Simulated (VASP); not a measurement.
# MnO (Fm-3m) in VASP: single point with RPBE+D4+U

Aim: the single point of MnO with RPBE+D4+U.

Program: VASP 6.6.1. These are calculated values, not measurements. Logs are shortened: lines on timing, memory, paths and dates and some standing lists are left out, and cuts for length are marked.

**1. The cell of the first run**

The structure is cubic, space group Fm-3m (No. 225). The conventional cell has a = 4.549 Å, b = 4.549 Å, c = 4.549 Å, α = 90.00°, β = 90.00°, γ = 90.00°. Within 3.0 Å of Mn (site symmetry m-3m) lie 6 O at 2.27 Å. Within 3.0 Å of O (site symmetry m-3m) lie 6 Mn at 2.27 Å.

**2. Single point, RPBE+D4+U, collinear spin, ferromagnetic start (11.76 Å³/atom)**

Input file INCAR:

```
ALGO     = Normal         # electronic algorithm
EDIFF    = 1E-6           # SCF threshold, eV
ENCUT    = 700            # plane-wave cutoff, eV
GGA      = RP             # functional
GGA_COMPAT= F            
ISIF     = 2              # what is computed and relaxed
ISMEAR   = 0              # smearing method
ISPIN    = 2              # spin polarisation
IVDW     = 13             # dispersion correction
LASPH    = T              # aspherical terms in the spheres
LCHARG   = F              # write CHGCAR
LDAU     = T              # DFT+U
LDAUJ    = 0 0          
LDAUL    = 2 -1           # shell
LDAUPRINT= 1            
LDAUTYPE = 2            
LDAUU    = 3.9 0          # U, eV
LMAXMIX  = 4              # l up to which the mixer works
LORBIT   = 11             # projections on sites
LREAL    = F              # projectors in reciprocal space
LWAVE    = F              # write WAVECAR
MAGMOM   = 4.78 0.16      # initial moments
NBANDS   = 22             # bands
NELM     = 200            # most SCF steps
PREC     = Accurate       # precision mode
SIGMA    = 0.05           # smearing width, eV
```

Input file KPOINTS:

```
k-points
0
Gamma
  10 10 10
```

Input file POSCAR:

```
MnO
1.0
    0.0000000000      2.2743095869      2.2743095869
    2.2743095869      0.0000000000      2.2743095869
    2.2743095869      2.2743095869      0.0000000000
Mn O
1 1
Direct
    0.0000000000      0.0000000000      0.0000000000
    0.5000000000      0.5000000000      0.5000000000
```

Potentials or basis: VASP PAW PBE potentials, release 64 (Mn_sv, O).

Run with:

```console
$ cat potpaw_PBE.64/Mn_sv/POTCAR potpaw_PBE.64/O/POTCAR > POTCAR
$ mpirun -np 1 vasp_std > vasp.out
```

OUTCAR:

```text
EDIFF = 1E-6
   ENCUT = 700
   GGA = RP
   ISIF = 2
   ISMEAR = 0
   ISPIN = 2
   IVDW = 13
   LASPH = T
   LORBIT = 11
   LREAL = F
   NELM = 200
   PREC = Accurate

 ion  position               nearest neighbor table
   1  0.000  0.000  0.000-   2 2.27   2 2.27   2 2.27   2 2.27   2 2.27   2 2.27
   2  0.500  0.500  0.500-   1 2.27   1 2.27   1 2.27   1 2.27   1 2.27   1 2.27

  LATTYP: Found a face centered cubic cell.
 ALAT       =     4.5486191738

  Lattice vectors:

 A1 = (   0.0000000000,   2.2743095869,   2.2743095869)
 A2 = (   2.2743095869,   0.0000000000,   2.2743095869)
 A3 = (   2.2743095869,   2.2743095869,   0.0000000000)

Analysis of symmetry for initial positions (statically):
=====================================================================
 Subroutine PRICEL returns:
 Original cell was already a primitive cell.

 Routine SETGRP: Setting up the symmetry group for a
 face centered cubic supercell.

 Subroutine GETGRP returns: Found 48 space group operations
 (whereof 48 operations were pure point group operations)
 out of a pool of 48 trial point group operations.

The static configuration has the point symmetry O_h .

Analysis of symmetry for dynamics (positions and initial velocities):
=====================================================================
 Subroutine PRICEL returns:
 Original cell was already a primitive cell.

 Routine SETGRP: Setting up the symmetry group for a
 face centered cubic supercell.

 Subroutine GETGRP returns: Found 48 space group operations
 (whereof 48 operations were pure point group operations)
 out of a pool of 48 trial point group operations.

The dynamic configuration has the point symmetry O_h .

Analysis of structural, dynamic, and magnetic symmetry:
=====================================================================
 Subroutine PRICEL returns:
 Original cell was already a primitive cell.

 Routine SETGRP: Setting up the symmetry group for a
 face centered cubic supercell.

 Subroutine GETGRP returns: Found 48 space group operations
 (whereof 48 operations were pure point group operations)
 out of a pool of 48 trial point group operations.

The overall configuration has the point symmetry O_h .

 Subroutine INISYM returns: Found 48 space group operations
 (whereof 48 operations are pure point group operations),
 and found     1 'primitive' translations

----------------------------------------------------------------------------------------

                                     Primitive cell

  volume of cell :      23.5277

  direct lattice vectors                    reciprocal lattice vectors
     0.000000000  2.274309587  2.274309587    -0.219846939  0.219846939  0.219846939
     2.274309587  0.000000000  2.274309587     0.219846939 -0.219846939  0.219846939
     2.274309587  2.274309587  0.000000000     0.219846939  0.219846939 -0.219846939

  length of vectors
     3.216359463  3.216359463  3.216359463     0.380786067  0.380786067  0.380786067

  position of ions in fractional coordinates (direct lattice)
     0.000000000  0.000000000  0.000000000
     0.500000000  0.500000000  0.500000000

  ion indices of the primitive-cell ions
   primitive index   ion index
                 1           1
                 2           2

----------------------------------------------------------------------------------------

 KPOINTS: k-points

Automatic generation of k-mesh.
 Grid dimensions read from file:
 generate k-points for:   10   10   10

 Generating k-lattice:

  Cartesian coordinates                     Fractional coordinates (reciprocal lattice)
    -0.021984694  0.021984694  0.021984694     0.100000000  0.000000000  0.000000000
     0.021984694 -0.021984694  0.021984694     0.000000000  0.100000000  0.000000000
     0.021984694  0.021984694 -0.021984694     0.000000000  0.000000000  0.100000000

  Length of vectors
     0.038078607  0.038078607  0.038078607

  Shift w.r.t. Gamma in fractional coordinates (k-lattice)
     0.000000000  0.000000000  0.000000000

 Subroutine IBZKPT returns following result:
 ===========================================

 Found     47 irreducible k-points:

 Following reciprocal coordinates:
            Coordinates               Weight
  0.000000  0.000000  0.000000      1.000000
  0.100000  0.000000  0.000000      8.000000
  0.200000  0.000000  0.000000      8.000000
  0.300000  0.000000  0.000000      8.000000
  0.400000  0.000000  0.000000      8.000000
  0.500000  0.000000  0.000000      4.000000
[... 16 lines left out ...]
  0.300000  0.300000  0.000000      6.000000
  0.400000  0.300000  0.000000     24.000000
 [... further k-points ...]
   k-points           NKPTS =     47   k-points in BZ     NKDIM =     47   number of bands    NBANDS=     22
   number of dos      NEDOS =    301   number of ions     NIONS =      2
   total plane-waves  NPLWV =  21952
   dimension x,y,z NGX =    28 NGY =   28 NGZ =   28
   dimension x,y,z NGXF=    56 NGYF=   56 NGZF=   56
   ions per type =               1   1
   NGX,Y,Z   is equivalent  to a cutoff of  14.47, 14.47, 14.47 a.u.
   NGXF,Y,Z  is equivalent  to a cutoff of  28.95, 28.95, 28.95 a.u.
 SYSTEM =  unknown system
   PREC   = accura    normal or accurate (medium, high low for compatibility)
   ISTART =      0    job   : 0-new  1-cont  2-samecut
   ICHARG =      2    charge: 1-file 2-atom 10-const
   ISPIN  =      2    spin polarized calculation?
   LNONCOLLINEAR =      F non collinear calculations
   LSORBIT =      F    spin-orbit coupling
   LASPH  =      T    aspherical Exc in radial PAW
   ENCUT  =  700.0 eV  51.45 Ry    7.17 a.u.   6.94  6.94  6.94*2*pi/ulx,y,z
   NELM   =    200;   NELMIN=  2; NELMDL= -5     # of ELM steps
   EDIFF  = 0.1E-05   stopping-criterion for ELM
   LREAL  =      F    real-space projection
   EDIFFG = 0.1E-04   stopping-criterion for IOM
   NSW    =      0    number of steps for IOM
   IBRION =     -1    ionic relax: 0-MD 1-quasi-New 2-CG
   NFREE  =      0    steps in history (QN), initial steepest desc. (CG)
   ISIF   =      2    stress and relaxation
   ISYM   =      2    0-nonsym 1-usesym 2-fastsym
   POTIM  = 0.5000    time-step for ionic-motion
   TEBEG  =    0.0;   TEEND  =   0.0 temperature during run
   PSTRESS=    0.0 pullay stress
   NELECT =      21.0000    total number of electrons
   NUPDOWN=      -1.0000    fix difference up-down
   EMIN   =  10.00;   EMAX   =-10.00  energy-range for DOS
   EFERMI =   0.00;   METHOD = LEGACY
   ISMEAR =     0;   SIGMA  =   0.05  broadening in eV -4-tet -1-fermi 0-gaus
   EFERMI_NEDOS =   21; number of points for ismear=-14 and -15
   IALGO  =     38    algorithm
   IMIX   =      4    mixing-type and parameters
     AMIX     =   0.40;   BMIX     =  1.00
     AMIX_MAG =   1.60;   BMIX_MAG =  1.00
  volume/ion in A,a.u.               =      11.76        79.39
  Fermi-wavevector in a.u.,A,eV,Ry     =   1.576238  2.978657 33.804014  2.484525
  Thomas-Fermi vector in A             =   2.677101
   LORBIT       =     11    0 simple, 1 ext, 2 COOP (PROOUT), +10 PAW based schemes
 LDA+U is selected, type is set to LDAUTYPE =  2
   angular momentum for each species LDAUL =     2   -1
   U (eV)           for each species LDAUU =   3.9  0.0
   J (eV)           for each species LDAUJ =   0.0  0.0
   GGA     = RP    functional components
   LHFCALC =     F    Hartree Fock is set to
   AEXX    =    0.0000 exact exchange contribution
   IVDW    =    13    specifies the selected vdW correction
   LEPSILON=     F    determine dielectric tensor
   LRPA    =     F    only Hartree local field effects (RPA)
 spin polarized calculation
 Gauss-broadening in eV      SIGMA  =   0.05
  energy-cutoff  :      700.00
  volume of cell :       23.53
 maximum number of plane-waves:       999
   NGX = 13   NGY = 13   NGZ = 13

atom =   1  type =  1  l = 2

 onsite density matrix

spin component  1

  0.9148 -0.0000 -0.0000 -0.0000  0.0000
 -0.0000  0.9148  0.0000 -0.0000  0.0000
 -0.0000  0.0000  0.9432 -0.0000  0.0000
 -0.0000 -0.0000 -0.0000  0.9148 -0.0000
  0.0000  0.0000  0.0000 -0.0000  0.9432

spin component  2

  0.0120  0.0000  0.0000  0.0000  0.0000
  0.0000  0.0120 -0.0000  0.0000 -0.0000
  0.0000 -0.0000  0.0467  0.0000 -0.0000
  0.0000  0.0000  0.0000  0.0120  0.0000
  0.0000 -0.0000 -0.0000  0.0000  0.0467

 occupancies and eigenvectors

  o =  0.0120  v =  0.0000  0.0000  0.0000  0.0000  0.0000  0.0131  0.0029  0.0000 -0.9999  0.0000      0.0000  0.0000  0.0000  0.0000  0.0000  0.0000  0.0000  0.0000  0.0000  0.0000
  o =  0.0120  v =  0.0000  0.0000  0.0000  0.0000  0.0000 -0.0043  1.0000  0.0000  0.0029  0.0000      0.0000  0.0000  0.0000  0.0000  0.0000  0.0000  0.0000  0.0000  0.0000  0.0000
  o =  0.0120  v =  0.0000  0.0000  0.0000  0.0000  0.0000  0.9999  0.0043 -0.0000  0.0131 -0.0000      0.0000  0.0000  0.0000  0.0000  0.0000  0.0000  0.0000  0.0000  0.0000  0.0000
  o =  0.0467  v =  0.0000  0.0000  0.0000  0.0000  0.0000 -0.0000  0.0000 -0.9999 -0.0000 -0.0149      0.0000  0.0000  0.0000  0.0000  0.0000  0.0000  0.0000  0.0000  0.0000  0.0000
  o =  0.0467  v =  0.0000  0.0000  0.0000  0.0000  0.0000  0.0000 -0.0000 -0.0149  0.0000  0.9999      0.0000  0.0000  0.0000  0.0000  0.0000  0.0000  0.0000  0.0000  0.0000  0.0000
  o =  0.9148  v =  0.0000  0.9874  0.0000  0.1580 -0.0000  0.0000  0.0000  0.0000  0.0000  0.0000      0.0000  0.0000  0.0000  0.0000  0.0000  0.0000  0.0000  0.0000  0.0000  0.0000
  o =  0.9148  v =  0.0000 -0.1580  0.0000  0.9874 -0.0000  0.0000  0.0000  0.0000  0.0000  0.0000      0.0000  0.0000  0.0000  0.0000  0.0000  0.0000  0.0000  0.0000  0.0000  0.0000
  o =  0.9148  v =  1.0000  0.0000  0.0000  0.0000  0.0000  0.0000  0.0000  0.0000  0.0000  0.0000      0.0000  0.0000  0.0000  0.0000  0.0000  0.0000  0.0000  0.0000  0.0000  0.0000
  o =  0.9432  v =  0.0000 -0.0000  0.0629 -0.0000 -0.9980  0.0000  0.0000  0.0000  0.0000  0.0000      0.0000  0.0000  0.0000  0.0000  0.0000  0.0000  0.0000  0.0000  0.0000  0.0000
  o =  0.9432  v =  0.0000  0.0000 -0.9980  0.0000 -0.0629  0.0000  0.0000  0.0000  0.0000  0.0000      0.0000  0.0000  0.0000  0.0000  0.0000  0.0000  0.0000  0.0000  0.0000  0.0000

 number of electron      20.9999997 magnetization       4.9999983

 Free energy of the ion-electron system (eV)
  ---------------------------------------------------
  ext. energy  EPLUGINS =         0.00000000
  ---------------------------------------------------
  free energy    TOTEN  =       -14.71522800 eV

  energy without entropy =      -14.71520472  energy(sigma->0) =      -14.71521636

 E-fermi :   7.8082     XC(G=0): -11.2408

 val. band max:        7.7331091103   @ k =   0.5000   0.0000   0.0000
 cond. band min:       7.8434623784   @ k =   0.0000   0.0000   0.0000
 fundamental gap:      0.1103532681
 Fermi energy:         7.8081617111

 spin component 1

 k-point     1 :       0.0000    0.0000    0.0000
  band No.  band energies     occupation
      1     -73.3368      1.00000
      2     -42.0217      1.00000
      3     -42.0217      1.00000
      4     -42.0217      1.00000
      5     -11.0436      1.00000
      6       3.8723      1.00000
[... 14 lines left out ...]
     21      27.0656      0.00000
     22      29.7778      0.00000
[... 1158 lines left out ...]
      2     -37.0311      1.00000
      3     -37.0060      1.00000
      4     -37.0043      1.00000
      5     -10.0066      1.00000
      6       2.7867      1.00000
[... 14 lines left out ...]
     21      35.2694      0.00000
     22      36.0967      0.00000

 [... further k-points ...]

------------------------ aborting loop because EDIFF is reached ----------------------------------------

  DFT-D4 for vdW energy calculation

  Edisp (eV):   -1.28016

  FORCE on cell =-STRESS in cart. coord.  units (eV):
  Direction    XX          YY          ZZ          XY          YZ          ZX
  --------------------------------------------------------------------------------------
  -------------------------------------------------------------------------------------
  Total      -0.77800    -0.77800    -0.77800     0.00000     0.00000    -0.00000
  in kB     -52.98015   -52.98015   -52.98015     0.00000     0.00000    -0.00000
  external pressure =      -52.98 kB  Pullay stress =        0.00 kB

 VOLUME and BASIS-vectors are now :
 -----------------------------------------------------------------------------
  energy-cutoff  :      700.00
  volume of cell :       23.53
      direct lattice vectors                 reciprocal lattice vectors
     0.000000000  2.274309587  2.274309587    -0.219846939  0.219846939  0.219846939
     2.274309587  0.000000000  2.274309587     0.219846939 -0.219846939  0.219846939
     2.274309587  2.274309587  0.000000000     0.219846939  0.219846939 -0.219846939

 POSITION                                       TOTAL-FORCE (eV/Angst)
 -----------------------------------------------------------------------------------
      0.00000      0.00000      0.00000        -0.000000      0.000000     -0.000000
      2.27431      2.27431      2.27431         0.000000     -0.000000      0.000000
 -----------------------------------------------------------------------------------
    total drift:                                0.000000      0.000000      0.000000

  FREE ENERGIE OF THE ION-ELECTRON SYSTEM (eV)
  ---------------------------------------------------
  free  energy   TOTEN  =       -15.9953859622 eV

  energy  without entropy=      -15.9953626834  energy(sigma->0) =      -15.99537432

 total charge

# of ion       s       p       d       tot
------------------------------------------
    1        2.108   6.012   4.738  12.857
    2        1.555   3.436   0.000   4.991
--------------------------------------------------
tot          3.663   9.448   4.738  17.848

 magnetization (x)

# of ion       s       p       d       tot
------------------------------------------
    1        0.024   0.014   4.483   4.521
    2        0.022   0.120   0.000   0.142
--------------------------------------------------
tot          0.047   0.134   4.483   4.664
```

Run time: 88 s. Hardware: 1 thread of AMD EPYC 7R43 (Zen 3), shared host; peak memory 0.17 GiB.

Results:

```
Free energy                                           : -15.9954 eV
Pressure                                              : -5.3 GPa
Band gap on the k mesh                                : 0.11 eV (least direct gap 2.26 eV)
Net moment                                            : 5.00 μB per cell
Site moments                                          : Mn +4.52; O +0.14 μB
Valence electrons inside the program's atomic spheres : Mn 12.86; O 4.99
Dispersion energy per atom                            : -0.640 eV
```

Eigenvalues of the final occupation matrices:
```csv
site,spin,trace,eigenvalues
site 1 d,1,4.63,0.91 0.91 0.91 0.94 0.94
site 1 d,2,0.13,0.01 0.01 0.01 0.05 0.05
```

Caveat: the cell stands under tension; the PAW data sets were made with another functional, which shifts forces and pressure a little; a cell with one magnetic atom can't hold antiferromagnetic order, which such compounds often take. A k mesh can miss the band edges.
